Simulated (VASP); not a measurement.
# TaSnO (P4/mmm) in VASP: further runs, part 2 of 2

VASP 6.6.1. The steps go on from the part before.

## Step 3: Relaxation of cell and atoms, PBE

The input, INCAR:

```
ALGO     = Normal         # electronic algorithm
EDIFF    = 1E-6           # SCF threshold, eV
EDIFFG   = -0.01          # ionic threshold
ENCUT    = 600            # plane-wave cutoff, eV
GGA      = PE             # functional
IBRION   = 2              # ionic algorithm
ISIF     = 3              # what is computed and relaxed
ISMEAR   = 0              # smearing method
LASPH    = True           # aspherical terms in the spheres
LCHARG   = False          # write CHGCAR
LREAL    = False          # projectors in reciprocal space
LWAVE    = False          # write WAVECAR
NELM     = 60             # most SCF steps
NSW      = 100            # ionic steps
PREC     = Accurate       # precision mode
SIGMA    = 0.1            # smearing width, eV
```

The input, KPOINTS:

```
k-points
0
Gamma
  8 8 4
```

The input, POSCAR:

```
TaSnO
1.0
    4.0391512049      0.0000000000      0.0000000000
    0.0000000000      4.0391512049      0.0000000000
    0.0000000000      0.0000000000      7.7558122164
Ta Sn O
2 2 2
Direct
    0.0000000000      0.0000000000      0.7490072444
    0.0000000000      0.0000000000      0.2509927556
    0.5000000000      0.5000000000      0.8151031722
    0.5000000000      0.5000000000      0.1848968278
    0.0000000000      0.0000000000      0.0000000000
    0.0000000000      0.0000000000      0.5000000000
```

Potentials or basis: VASP PAW PBE potentials, release 64 (Ta_pv, Sn_d, O).

Command:

```sh
> cat potpaw_PBE.64/Ta_pv/POTCAR potpaw_PBE.64/Sn_d/POTCAR potpaw_PBE.64/O/POTCAR > POTCAR
> mpirun -np 1 vasp_std > vasp.out
```

OUTCAR:

```text
EDIFF = 1E-6
   EDIFFG = -0.01
   ENCUT = 600
   GGA = PE
   IBRION = 2
   ISIF = 3
   ISMEAR = 0
   LASPH = True
   LREAL = False
   NELM = 60
   NSW = 100
   PREC = Accurate

 ion  position               nearest neighbor table
   1  0.000  0.000  0.749-   6 1.93   5 1.95   3 2.90   3 2.90   3 2.90   3 2.90
   2  0.000  0.000  0.251-   6 1.93   5 1.95   4 2.90   4 2.90   4 2.90   4 2.90
   3  0.500  0.500  0.815-   4 2.87   1 2.90   1 2.90   1 2.90   1 2.90
   4  0.500  0.500  0.185-   3 2.87   2 2.90   2 2.90   2 2.90   2 2.90
   5  0.000  0.000  0.000-   1 1.95   2 1.95
   6  0.000  0.000  0.500-   1 1.93   2 1.93

  LATTYP: Found a simple tetragonal cell.
 ALAT       =     4.0391512049
 C/A-ratio  =     1.9201589203

  Lattice vectors:

 A1 = (   4.0391512049,   0.0000000000,   0.0000000000)
 A2 = (   0.0000000000,   4.0391512049,   0.0000000000)
 A3 = (   0.0000000000,   0.0000000000,   7.7558122164)

Analysis of symmetry for initial positions (statically):
=====================================================================
 Subroutine PRICEL returns:
 Original cell was already a primitive cell.

 Routine SETGRP: Setting up the symmetry group for a
 simple tetragonal supercell.

 Subroutine GETGRP returns: Found 16 space group operations
 (whereof 16 operations were pure point group operations)
 out of a pool of 16 trial point group operations.

The static configuration has the point symmetry D_4h.

Analysis of symmetry for dynamics (positions and initial velocities):
=====================================================================
 Subroutine PRICEL returns:
 Original cell was already a primitive cell.

 Routine SETGRP: Setting up the symmetry group for a
 simple tetragonal supercell.

 Subroutine GETGRP returns: Found 16 space group operations
 (whereof 16 operations were pure point group operations)
 out of a pool of 16 trial point group operations.

The dynamic configuration has the point symmetry D_4h.

 Subroutine INISYM returns: Found 16 space group operations
[... 133 lines left out ...]
   IVDW    =     0    specifies the selected vdW correction
   LEPSILON=     F    determine dielectric tensor
   LRPA    =     F    only Hartree local field effects (RPA)
 conjugate gradient relaxation of ions
 non-spin polarized calculation
 Gauss-broadening in eV      SIGMA  =   0.10
  energy-cutoff  :      600.00
  volume of cell :      126.53
 maximum number of plane-waves:      4256
   NGX = 17   NGY = 17   NGZ = 31

--------------------------------------- Ionic step        1  -------------------------------------------

 number of electron      62.0000019 magnetization

 Free energy of the ion-electron system (eV)
  ---------------------------------------------------
  ext. energy  EPLUGINS =         0.00000000
  ---------------------------------------------------
  free energy    TOTEN  =       -46.69409899 eV

  energy without entropy =      -46.68667761  energy(sigma->0) =      -46.69038830

------------------------ aborting loop because EDIFF is reached ----------------------------------------

  FORCE on cell =-STRESS in cart. coord.  units (eV):
  Direction    XX          YY          ZZ          XY          YZ          ZX
  --------------------------------------------------------------------------------------
  -------------------------------------------------------------------------------------
  Total        0.0285892      0.0285892      0.3215147      0.0000000      0.0000000      0.0000000
  in kB        0.3619969      0.3619969      4.0710261      0.0000000      0.0000000      0.0000000
  external PRESSURE =       1.5983400 kB  Pullay stress =       0.0000000 kB
[... 307 lines left out ...]
--------------------------------------- Ionic step        9  -------------------------------------------

 number of electron      62.0000020 magnetization

 Free energy of the ion-electron system (eV)
  ---------------------------------------------------
  ext. energy  EPLUGINS =         0.00000000
  ---------------------------------------------------
  free energy    TOTEN  =       -46.69421125 eV

  energy without entropy =      -46.68677088  energy(sigma->0) =      -46.69049107

 E-fermi :   4.8235     XC(G=0): -10.1089

 val. band max:        4.8167592732   @ k =   0.3750   0.1250   0.0000
 cond. band min:       4.9265721212   @ k =   0.2500   0.0000   0.0000
 fundamental gap:      0.1098128481
 Fermi energy:         4.8234884598

 k-point     1 :       0.0000    0.0000    0.0000
  band No.  band energies     occupation
      1     -31.0583      2.00000
      2     -30.9203      2.00000
      3     -30.5075      2.00000
      4     -30.5075      2.00000
      5     -30.5020      2.00000
      6     -30.5020      2.00000
[... 949 lines left out ...]
     36       7.8334      0.00000
     37       7.8749      0.00000

 [... further k-points ...]

------------------------ aborting loop because EDIFF is reached ----------------------------------------

  FORCE on cell =-STRESS in cart. coord.  units (eV):
  Direction    XX          YY          ZZ          XY          YZ          ZX
  --------------------------------------------------------------------------------------
  -------------------------------------------------------------------------------------
  Total       -0.0498193     -0.0498193     -0.0352135      0.0000000      0.0000000      0.0000000
  in kB       -0.6299543     -0.6299543     -0.4452667      0.0000000      0.0000000      0.0000000
  external PRESSURE =      -0.5683917 kB  Pullay stress =       0.0000000 kB
[... 21 lines left out ...]
  FREE ENERGIE OF THE ION-ELECTRON SYSTEM (eV)
  ---------------------------------------------------
  free  energy   TOTEN  =       -46.6942112510 eV

  energy  without entropy=      -46.6867708844  energy(sigma->0) =      -46.69049107

 reached required accuracy - stopping structural energy minimisation
```

CONTCAR:

```text
TaSnO
   1.00000000000000
     4.0403705450089422    0.0000000000000000    0.0000000000000000
    -0.0000000000000000    4.0403705450089422   -0.0000000000000000
     0.0000000000000000   -0.0000000000000000    7.7617063258666912
  Ta              Sn              O
     2     2     2
Direct
     0.0000000000000000    0.0000000000000000    0.7489876738947059
     0.0000000000000000    0.0000000000000000    0.2510123261052942
     0.5000000000000000    0.5000000000000000    0.8152326120794843
     0.5000000000000000    0.5000000000000000    0.1847673879205157
     0.0000000000000000    0.0000000000000000    0.0000000000000000
     0.0000000000000000    0.0000000000000000    0.5000000000000000

  0.00000000E+00  0.00000000E+00  0.00000000E+00
  0.00000000E+00  0.00000000E+00  0.00000000E+00
  0.00000000E+00  0.00000000E+00  0.00000000E+00
  0.00000000E+00  0.00000000E+00  0.00000000E+00
  0.00000000E+00  0.00000000E+00  0.00000000E+00
  0.00000000E+00  0.00000000E+00  0.00000000E+00
```

Run time: 10 min. Hardware: 1 thread of AMD EPYC 9R14 (Zen 4), shared host; peak memory 0.38 GiB.

Results:

| Property | Result |
| --- | --- |
| Free energy | -46.6942 eV |
| Relaxed volume | 21.12 Å³/atom |
| Relaxed cell | a = 4.040 Å, b = 4.040 Å, c = 7.762 Å, α = 90.00°, β = 90.00°, γ = 90.00° |
| Space group after relaxing (to 0.1 Å) | P4/mmm (No. 123) |
| Energy gained by relaxing | 0.0 meV/atom |
| Ionic steps | 9 |
| Pressure after relaxing | -0.1 GPa |
| Largest force after relaxing | 0.008 eV/Å |
| Band gap on the k mesh | zero (bands 31 and 32 overlap by 0.81 eV) |

Forces on the atoms (eV/Å):
```
Ta   0.000  0.000  0.004
Ta   0.000  0.000 -0.004
Sn   0.000  0.000  0.008
Sn   0.000  0.000 -0.008
O    0.000  0.000  0.000
O    0.000  0.000  0.000
```

Step by step:
```csv
step,energy change (eV),largest force (eV/Å),pressure (GPa),volume (Å³)
1,0.0000,0.0111,0.16,126.53
2,0.0008,0.0392,-0.44,126.92
3,-0.0001,0.0190,0.00,126.63
4,-0.0001,0.0185,0.00,126.64
5,0.0001,0.0286,-0.25,126.78
6,-0.0001,0.0195,0.01,126.64
7,0.0000,0.0237,-0.13,126.71
8,-0.0001,0.0198,0.02,126.64
9,-0.0001,0.0080,-0.06,126.71
```

Final structure:
```xyz
6
Lattice="4.0404 0.0000 0.0000 0.0000 4.0404 0.0000 0.0000 0.0000 7.7617" Properties=species:S:1:pos:R:3 pbc="T T T"
Ta    0.0000    0.0000    5.8134
Ta    0.0000    0.0000    1.9483
Sn    2.0202    2.0202    6.3276
Sn    2.0202    2.0202    1.4341
O     0.0000    0.0000    0.0000
O     0.0000    0.0000    3.8809
```

Caveat: spin-orbit coupling is left out, which moves the levels of the heavy elements.

## Step 4: Single point, PBE

This run uses another cell than the first one, of 22.01 Å³/atom.

The input, INCAR:

```
  ALGO = Normal
  EDIFF = 1E-6
  ENCUT = 600
  GGA = PE
  GGA_COMPAT = False
  ISIF = 2
  ISMEAR = 0
  LASPH = True
  LCHARG = False
  LREAL = False
  LWAVE = False
  NBANDS = 22
  NELM = 120
  PREC = Accurate
  SIGMA = 0.2
```

The input, KPOINTS:

```
k-points
0
Gamma
  6 6 4
```

The input, POSCAR:

```
TaSnO
1.0
    3.9662225235      0.0000000000      0.0000000000
    0.0000000000      3.9662225235      0.0000000000
    0.0000000000      0.0000000000      4.1975808048
Ta Sn O
1 1 1
Direct
    0.0000000000      0.0000000000      0.5000000000
    0.5000000000      0.5000000000      0.5000000000
    0.5000000000      0.5000000000      0.0000000000
```

Potentials or basis: VASP PAW PBE potentials, release 64 (Ta_pv, Sn_d, O).

Command:

```sh
> cat potpaw_PBE.64/Ta_pv/POTCAR potpaw_PBE.64/Sn_d/POTCAR potpaw_PBE.64/O/POTCAR > POTCAR
> mpirun -np 1 vasp_std > vasp.out
```

OUTCAR:

```text
EDIFF = 1E-6
   ENCUT = 600
   GGA = PE
   ISIF = 2
   ISMEAR = 0
   LASPH = True
   LREAL = False
   NELM = 120
   PREC = Accurate

 ion  position               nearest neighbor table
   1  0.000  0.000  0.500-   2 2.80   2 2.80   2 2.80   2 2.80
   2  0.500  0.500  0.500-   3 2.10   3 2.10   1 2.80   1 2.80   1 2.80   1 2.80
   3  0.500  0.500  0.000-   2 2.10   2 2.10

  LATTYP: Found a simple tetragonal cell.
[... 795 lines left out ...]
------------------------ aborting loop because EDIFF is reached ----------------------------------------

  FORCE on cell =-STRESS in cart. coord.  units (eV):
  Direction    XX          YY          ZZ          XY          YZ          ZX
  --------------------------------------------------------------------------------------
  -------------------------------------------------------------------------------------
  Total       -0.0181546     -0.0181546      0.0294183      0.0000000     -0.0000000      0.0000000
  in kB       -0.4404989     -0.4404989      0.7137973      0.0000000     -0.0000000      0.0000000
  external PRESSURE =      -0.0557335 kB  Pullay stress =       0.0000000 kB

 VOLUME and BASIS-vectors are now :
 -----------------------------------------------------------------------------
  energy-cutoff  :      600.00
  volume of cell :       66.03
      direct lattice vectors                 reciprocal lattice vectors
     3.966222523  0.000000000  0.000000000     0.252129071  0.000000000  0.000000000
     0.000000000  3.966222523  0.000000000     0.000000000  0.252129071  0.000000000
     0.000000000  0.000000000  4.197580805     0.000000000  0.000000000  0.238232460

 POSITION                                       TOTAL-FORCE (eV/Angst)
 -----------------------------------------------------------------------------------
      0.00000      0.00000      2.09879         0.000000      0.000000      0.000000
      1.98311      1.98311      2.09879         0.000000      0.000000      0.000000
      1.98311      1.98311      0.00000         0.000000      0.000000      0.000000
 -----------------------------------------------------------------------------------
    total drift:                                0.000000     -0.000000     -0.000000

  FREE ENERGIE OF THE ION-ELECTRON SYSTEM (eV)
  ---------------------------------------------------
  free  energy   TOTEN  =       -17.6873261166 eV

  energy  without entropy=      -17.6230679393  energy(sigma->0) =      -17.65519703
```

OSZICAR:

```text
N       E                     dE             d eps       ncg     rms          rms(c)
DAV:   1     0.314930602972E+03    0.31493E+03   -0.17313E+04  1338   0.193E+03
DAV:   2     0.154621236201E+02   -0.29947E+03   -0.28374E+03  1386   0.519E+02
DAV:   3    -0.209227363930E+02   -0.36385E+02   -0.34750E+02  1612   0.146E+02
DAV:   4    -0.224738099233E+02   -0.15511E+01   -0.15432E+01  1482   0.319E+01
DAV:   5    -0.225119339247E+02   -0.38124E-01   -0.38102E-01  1650   0.531E+00    0.131E+01
DAV:   6    -0.198884650560E+02    0.26235E+01   -0.30877E+01  1640   0.420E+01    0.153E+01
DAV:   7    -0.184318785093E+02    0.14566E+01   -0.10197E+01  1728   0.199E+01    0.533E+00
DAV:   8    -0.177250964367E+02    0.70678E+00   -0.14412E+00  1680   0.961E+00    0.191E+00
DAV:   9    -0.176911467864E+02    0.33950E-01   -0.30554E-01  1956   0.396E+00    0.935E-01
DAV:  10    -0.176873457452E+02    0.38010E-02   -0.22850E-02  1574   0.950E-01    0.328E-01
DAV:  11    -0.176872862877E+02    0.59457E-04   -0.38672E-03  1750   0.459E-01    0.110E-01
DAV:  12    -0.176873453275E+02   -0.59040E-04   -0.45647E-04  1820   0.167E-01    0.335E-02
DAV:  13    -0.176873305570E+02    0.14770E-04   -0.52059E-05  1504   0.512E-02    0.177E-02
DAV:  14    -0.176873286868E+02    0.18702E-05   -0.35735E-05  1322   0.386E-02    0.132E-02
DAV:  15    -0.176873262841E+02    0.24027E-05   -0.12327E-05  1652   0.252E-02    0.359E-03
DAV:  16    -0.176873261166E+02    0.16757E-06   -0.13976E-06   844   0.911E-03
   1 F= -.17687326E+02 E0= -.17655197E+02  d E =-.642582E-01
```

stdout:

```text
POSCAR found type information on POSCAR TaSnO
 POSCAR found :  3 types and       3 ions
 scaLAPACK will be used
 LDA part: xc-table for (Slater+PW92), standard interpolation
 POSCAR, INCAR and KPOINTS ok, starting setup
 FFT: planning ... GRIDC
 FFT: planning ... GRID_SOFT
 FFT: planning ... GRID
 WAVECAR not read
 entering main loop
```

Run time: 38 s. Hardware: 1 thread of Intel Xeon (Emerald Rapids), shared host; peak memory 0.22 GiB.

Results:

```
Free energy            : -17.6873 eV
Pressure               : 0.0 GPa
Band gap on the k mesh : zero (an odd number of electrons rules out a gap without spin polarisation)
```

Caveat: the k points lie up to 0.37 Å⁻¹ apart, too coarse for converged energies and pressures of a metal; spin-orbit coupling is left out, which moves the levels of the heavy elements.

## Step 5: Relaxation of cell and atoms, PBE

This run uses another cell than the first one, of 19.37 Å³/atom.

The input, INCAR:

```
SYSTEM = TaSnO
  ALGO = Normal
  EDIFF = 1E-7
  EDIFFG = -0.08
  ENCUT = 600
  GGA = PE
  GGA_COMPAT = .False.
  IBRION = 2
  ISIF = 3
  ISMEAR = 0
  LASPH = .True.
  LCHARG = .False.
  LREAL = .False.
  LWAVE = .False.
  NELM = 120
  NELMIN = 4
  NSW = 36
  PREC = Accurate
  SIGMA = 0.2
```

The input, KPOINTS:

```
k-points
0
Gamma
  5 5 5
  0 0 0
```

The input, POSCAR:

```
TaSnO
1.0
    3.6520460300      0.0000000000      0.0000000000
    0.0000000000      3.6520460300      0.0000000000
    0.0000000000      0.0000000000      4.3574652600
Ta Sn O
1 1 1
Direct
    0.0000000000      0.0000000000      0.0000000000
    0.5000000000      0.5000000000      0.0000000000
    0.5000000000      0.5000000000      0.5000000000
```

Command:

```sh
> cat potpaw_PBE.64/Ta_pv/POTCAR potpaw_PBE.64/Sn_d/POTCAR potpaw_PBE.64/O/POTCAR > POTCAR
> mpirun -np 1 vasp_std > vasp.out
```

Wall time 1.8 min (1 thread of Intel Xeon 8481C, shared host); peak memory 0.21 GiB.

The run converged. Its results:

```
Free energy                           : -17.7070 eV
Relaxed volume                        : 21.93 Å³/atom
Relaxed cell                          : a = 3.963 Å, b = 3.963 Å, c = 4.189 Å, α = 90.00°, β = 90.00°, γ = 90.00°
Space group after relaxing (to 0.1 Å) : P4/mmm (No. 123)
Energy gained by relaxing             : 243.6 meV/atom
Ionic steps                           : 5
Pressure after relaxing               : 0.4 GPa
Band gap on the k mesh                : zero (an odd number of electrons rules out a gap without spin polarisation)
```

Stress tensor (GPa, compression positive):
```
0.55 0.00 0.00
0.00 0.55 0.00
0.00 0.00 0.17
```

Step by step:
```
step  energy change (eV)  largest force (eV/Å)  pressure (GPa)  volume (Å³)
   1              0.0000                0.0000           18.10        58.12
   2             -0.2834                0.0000          -10.31        78.01
   3             -0.6706                0.0000           -2.37        67.92
   4             -0.6708                0.0000           -2.11        67.72
   5             -0.7307                0.0000            0.42        65.80
```

Final structure:
```yaml
crystal:
  lattice:
    - [3.96323, 0.00000, 0.00000]
    - [0.00000, 3.96323, 0.00000]
    - [0.00000, 0.00000, 4.18889]
  atoms:
    - { symbol: Ta, position: [0.00000, 0.00000, 0.00000] }
    - { symbol: Sn, position: [0.50000, 0.50000, 0.00000] }
    - { symbol: O, position: [0.50000, 0.50000, 0.50000] }
```

Levels at points of the mesh, in eV from the Fermi level:
| k point | band 11 | band 12 | band 13 | band 14 | band 15 | band 16 | band 17 | band 18 | band 19 |
| --- | --- | --- | --- | --- | --- | --- | --- | --- | --- |
| (0.00, 0.00, 0.00) | -5.20 | -2.62 | -2.62 | -1.20 | -1.09 | 0.65 | 0.93 | 0.93 | 3.17 |

Caveat: spin-orbit coupling is left out, which moves the levels of the heavy elements.

## Step 6: The runs side by side

| task | cell | k mesh | smearing | gap on the mesh (eV) | pressure (GPa) | relaxed volume (Å³/atom) |
| --- | --- | --- | --- | --- | --- | --- |
| single point | a = 3.963, b = 3.963, c = 4.186 Å, 3 atoms, atomic positions A | 5 × 5 × 5 | gaussian 0.2 eV | none | 0.5 | - |
| relaxation of cell and atoms | relaxed from a = 4.039, b = 4.039, c = 7.756 Å, 6 atoms, atomic positions B | 8 × 8 × 4 | gaussian 0.1 eV | none | -0.1 | 21.12 |
| single point | a = 3.966, b = 3.966, c = 4.198 Å, 3 atoms, atomic positions A | 6 × 6 × 4 | gaussian 0.2 eV | none | 0.0 | - |
| relaxation of cell and atoms | relaxed from a = 3.652, b = 3.652, c = 4.357 Å, 3 atoms, atomic positions A | 5 × 5 × 5 | gaussian 0.2 eV | none | 0.4 | 21.93 |

Alike in all rows: level PBE; potentials or basis VASP PAW PBE potentials, release 64 (Ta_pv, Sn_d, O); no spin polarisation; cutoff (eV) 600.

Caveats: some runs use coarse meshes; spin-orbit coupling is left out, which moves the levels of the heavy elements.

Total energies depend on the potentials used, so only differences within one code and one set of settings carry meaning.

The gap in the log of VASP goes by the Fermi energy; the results here count the filled bands.